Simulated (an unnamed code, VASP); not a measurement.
**One calculation of V, two programs**

```xyz
2
Lattice="3.0240 0.0000 0.0000 0.0000 3.0240 0.0000 0.0000 0.0000 3.0240" Properties=species:S:1:pos:R:3 pbc="T T T"
V     0.0000    0.0000    0.0000
V     1.5120    1.5120    1.5120
```

Alike in both runs: task single point; functional PBE; k mesh 10 × 10 × 10; occupations fermi-dirac, width 0.1 eV; collinear spin; Hubbard terms V d U = 4.3 eV.

|  | VASP | unnamed code |
| --- | --- | --- |
| version | VASP 6.6.1 | unnamed code |
| potentials or method | VASP PAW PBE potentials, release 64 (V_sv) | PAW, plane waves, scalar-relativistic |
| plane-wave cutoff (eV) | 500 | 420 |
| valence electrons in the cell | 26 | 26 |

The unnamed code gave:

- net moment per atom (μB): 0.00
- size of the moment on the site where the two differ most (μB): 2.48

Q: What did VASP give for the same quantities?

A: net moment per atom (μB): 0.00; size of the moment on the site where the two differ most (μB): 2.29.

Site moments also hang on the region over which each program counts them. The programs project onto different local orbitals, so the same U acts differently, and such runs can settle in different states. The unnamed code's warnings: filled band counts differ across k points.
